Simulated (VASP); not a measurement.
# Mg8HO8 (a cell with a defect) in VASP: a series of runs, part 2 of 2

VASP 6.6.1. Earlier steps stand in the parts before.

### 3 Single point, PBEsol

Input file INCAR:

```
SYSTEM = Mg8HO8
  PREC = Accurate
  ENCUT = 520
  EDIFF = 1E-6
  ISMEAR = 0
  SIGMA = 0.05
  LREAL = Auto
  LASPH = .True.
  NELM = 100
  ALGO = Normal
  ISIF = 2
  LWAVE = .False.
  LCHARG = .False.
  GGA = PS
  NELECT = 64.0
  NBANDS = 46
```

Input file KPOINTS:

```
Automatic mesh
0
Gamma
  2 2 2
  0 0 0
```

Input file POSCAR:

```
Mg8HO8
1.0
    0.0000000000      4.4080000000      4.4080000000
    4.4080000000      0.0000000000      4.4080000000
    4.4080000000      4.4080000000      0.0000000000
Mg O H
8 8 1
Direct
   -0.0008370009     -0.0029563294     -0.0035781534
    0.0033443739      0.0037472777      0.4869609800
    0.0115271098      0.4881752495     -0.0079744782
    0.0328966652      0.4758553766      0.4703451679
    0.4894575771      0.0103886116     -0.0080117967
    0.4742009982      0.0343275862      0.4696880672
    0.4943337114      0.4921939655      0.0024809437
    0.5053799909      0.5053611615      0.4925610254
    0.2505625000      0.2507374093      0.2331341878
    0.2514328494      0.2521125227      0.7353960980
    0.2540172414      0.7482500000      0.2430968693
    0.2536448503      0.7516457577      0.7439173094
    0.7484430581      0.2538400635      0.2420494555
    0.7529732305      0.2500102087      0.7438221416
    0.7508317831      0.7497256125      0.2681455309
    0.7545497958      0.7559980717      0.7555894964
    0.7211297641      0.7269537205      0.6348627495
```

Potentials or basis: VASP PAW PBE potentials, release 64 (Mg, O, H).

The run is started by

```console
$ cat potpaw_PBE.64/Mg/POTCAR potpaw_PBE.64/O/POTCAR potpaw_PBE.64/H/POTCAR > POTCAR
$ mpirun -np 1 vasp_std > vasp.out
```

Run time: 3.7 min. Hardware: 1 thread of AMD EPYC 7R43 (Zen 3), shared host; peak memory 0.3 GiB.

It converged, with:

```yaml
Free_energy: -105.2503 eV
Largest_force: 0.135 eV/Å
```

Forces in eV/Å, atoms in the order of the input:
```
Mg  -0.006 -0.032  0.036
Mg   0.010  0.008  0.035
Mg  -0.018 -0.020  0.008
Mg   0.012  0.015 -0.006
Mg  -0.005 -0.032  0.010
Mg   0.016  0.019  0.007
Mg  -0.001 -0.025 -0.032
Mg   0.004  0.015 -0.027
O    0.007  0.006  0.002
O   -0.009  0.000 -0.005
O    0.003 -0.027  0.006
O    0.024 -0.023 -0.007
O   -0.015  0.010  0.002
O    0.029  0.016  0.026
O   -0.012 -0.034  0.048
O    0.049  0.105  0.001
H   -0.087 -0.001 -0.103
```

Levels at points of the mesh, in eV from the Fermi level:
```
           k point  band 30  band 31  band 32  band 33  band 34  band 35
(0.00, 0.00, 0.00)    -0.28    -0.23    -0.22     2.88     5.58     6.63
(0.50, 0.00, 0.00)    -0.47    -0.44    -0.42     4.75     5.57     7.33
(0.00, 0.50, 0.00)    -0.47    -0.43    -0.42     4.74     5.58     7.32
(0.00, 0.00, 0.50)    -0.47    -0.44    -0.41     5.04     5.56     7.29
(0.50, 0.50, 0.50)    -0.48    -0.43    -0.39     5.17     5.61     7.18
(0.50, 0.50, 0.00)    -0.61    -0.54    -0.46     5.47     6.44     7.28
(0.00, 0.50, 0.50)    -0.67    -0.60    -0.51     5.73     6.35     7.20
(0.50, 0.00, 0.50)    -0.67    -0.60    -0.52     5.74     6.35     7.20
```

Caveat: the k points lie up to 0.62 Å⁻¹ apart; the cell carries a net charge on a neutralising background, which shifts energy and pressure; the cell is charged against a uniform background, so pressure and absolute levels hang on convention; the PAW data sets were made with another functional, which shifts forces and pressure a little.

### 4 Single point, PBEsol

Input file INCAR:

```
SYSTEM = Mg8HO8
PREC = Accurate ; ENCUT = 520
EDIFF = 1E-6 ; ISMEAR = 0
SIGMA = 0.05 ; LREAL = Auto
LASPH = .True. ; NELM = 80
ALGO = Normal ; ISIF = 2
LWAVE = .False. ; LCHARG = .False.
GGA = PS ; NBANDS = 46
NELECT = 64.0
```

KPOINTS is that of step 3.

Input file POSCAR:

```
Mg8HO8
1.0
    0.0000000000      4.4080000000      4.4080000000
    4.4080000000      0.0000000000      4.4080000000
    4.4080000000      4.4080000000      0.0000000000
Mg O H
8 8 1
Direct
   -0.0037885662     -0.0053550363      0.0029775408
    0.0233160163      0.0170630672      0.4818874773
    0.0115383394      0.4948173775     -0.0082039474
    0.0105332350      0.4815590971      0.4876337341
    0.4970045372      0.0027699637     -0.0071828494
    0.4681354356      0.0174507713      0.4815285844
    0.4917720054      0.4949226407     -0.0083584392
    0.5023123866      0.4942865245      0.4911322595
    0.2505471869      0.2530072595      0.2357270871
    0.2474068739      0.2458179446      0.7440100953
    0.2493672868      0.7442218693      0.2470249546
    0.2492701906      0.7518786298      0.7395671506
    0.7503998412      0.2263136343      0.2624892241
    0.7526369102      0.2462789247      0.7434331897
    0.7492821007      0.7445622731      0.2462219828
    0.7484376134      0.7382248185      0.7546724138
    0.7912547641      0.8424376134      0.5654841198
```

Potentials or basis: VASP PAW PBE potentials, release 64 (Mg, O, H).

The run is started by

```console
$ cat potpaw_PBE.64/Mg/POTCAR potpaw_PBE.64/O/POTCAR potpaw_PBE.64/H/POTCAR > POTCAR
$ mpirun -np 1 vasp_std > vasp.out
```

OUTCAR:

```text
SYSTEM = Mg8HO8
   PREC = Accurate
   ENCUT = 520
   EDIFF = 1E-6
   ISMEAR = 0
   LREAL = Auto
   LASPH = .True.
   NELM = 80
   ISIF = 2
   GGA = PS
   NELECT = 64.0

 ion  position               nearest neighbor table
   1  0.996  0.995  0.003-  13 2.17  15 2.19  11 2.19  10 2.21  14 2.22  12 2.23   2 3.10   7 3.10
                             6 3.10   3 3.10   4 3.11   5 3.12   5 3.12   4 3.13   3 3.13   7 3.13
   2  0.023  0.017  0.482-  17 1.95   9 2.04  12 2.14  14 2.17  13 2.19  11 2.25  16 2.44   6 2.77
                             4 2.87   5 3.00   3 3.02   1 3.10   8 3.12   8 3.13   1 3.15   3 3.22
   3  0.012  0.495  0.992-   9 2.13  12 2.18  10 2.19  16 2.21  15 2.22  13 2.34   7 2.99   2 3.02
[... 609 lines left out ...]
  in kB     -205.1401320   -189.6752658   -189.5864529    -10.4469954     26.2362874     10.6239301
  external PRESSURE =    -194.8006169 kB  Pullay stress =       0.0000000 kB

 VOLUME and BASIS-vectors are now :
 -----------------------------------------------------------------------------
  energy-cutoff  :      520.00
  volume of cell :      171.30
      direct lattice vectors                 reciprocal lattice vectors
     0.000000000  4.408000000  4.408000000    -0.113430127  0.113430127  0.113430127
     4.408000000  0.000000000  4.408000000     0.113430127 -0.113430127  0.113430127
     4.408000000  4.408000000  0.000000000     0.113430127  0.113430127 -0.113430127

 POSITION                                       TOTAL-FORCE (eV/Angst)
 -----------------------------------------------------------------------------------
      4.39752      4.40443      8.77570        -0.005733     -0.011224      0.001202
      2.19937      2.22694      0.17799         0.020621     -0.008981      0.027027
      6.55299      4.42270      2.23202        -0.004734     -0.003628      0.006387
      4.27220      2.19592      2.16914        -0.052330     -0.006204     -0.006834
      4.38855      6.56713      2.20301         0.020825      0.002756      0.011010
      2.19950      4.18612      2.14046         0.009903     -0.027263     -0.008126
[... 9 lines left out ...]
      6.58069      6.62571      6.55321         0.085649      0.118604     -0.112015
      6.20612      5.98051      7.20132        -0.112589     -0.027565      0.021028
 -----------------------------------------------------------------------------------
    total drift:                                0.006744      0.003425      0.002777

  FREE ENERGIE OF THE ION-ELECTRON SYSTEM (eV)
  ---------------------------------------------------
  free  energy   TOTEN  =      -105.2593493304 eV

  energy  without entropy=     -105.2593493304  energy(sigma->0) =     -105.25934933
```

stdout:

```text
POSCAR found type information on POSCAR MgO H
 POSCAR found :  3 types and      17 ions
 scaLAPACK will be used
 -----------------------------------------------------------------------------
|                                                                             |
|                                                                             |
|     You enforced a specific xc type in the INCAR file but a different       |
|     I HOPE YOU KNOW WHAT YOU ARE DOING!                                     |
|                                                                             |
 -----------------------------------------------------------------------------

 LDA part: xc-table for (Slater+PW92), standard interpolation
 POSCAR, INCAR and KPOINTS ok, starting setup
 FFT: planning ... GRIDC
 FFT: planning ... GRID_SOFT
 FFT: planning ... GRID
 WAVECAR not read
 entering main loop
 the old and the new charge density differ
 old charge density:    65.00000 new   64.00000
    0.182E+01
```

It took 2.9 min on 1 thread of AMD EPYC 7R43 (Zen 3), shared host; peak memory 0.3 GiB.

Results:

| Property | Result |
| --- | --- |
| Free energy | -105.2593 eV |
| Largest force | 0.184 eV/Å |

Forces in eV/Å, atoms in the order of the input:
```
Mg  -0.006 -0.011  0.001
Mg   0.021 -0.009  0.027
Mg  -0.005 -0.004  0.006
Mg  -0.052 -0.006 -0.007
Mg   0.021  0.003  0.011
Mg   0.010 -0.027 -0.008
Mg  -0.013 -0.008 -0.001
Mg   0.007  0.002  0.006
O   -0.009 -0.006  0.013
O    0.004  0.001  0.018
O    0.019 -0.004  0.002
O   -0.008 -0.002  0.009
O    0.008 -0.020  0.024
O    0.006 -0.006 -0.006
O    0.025  0.007 -0.004
O    0.086  0.119 -0.112
H   -0.113 -0.028  0.021
```

Caveat: the k points lie up to 0.62 Å⁻¹ apart; the cell carries a net charge on a neutralising background, which shifts energy and pressure; the cell is charged against a uniform background, so pressure and absolute levels hang on convention; the PAW data sets were made with another functional, which shifts forces and pressure a little.
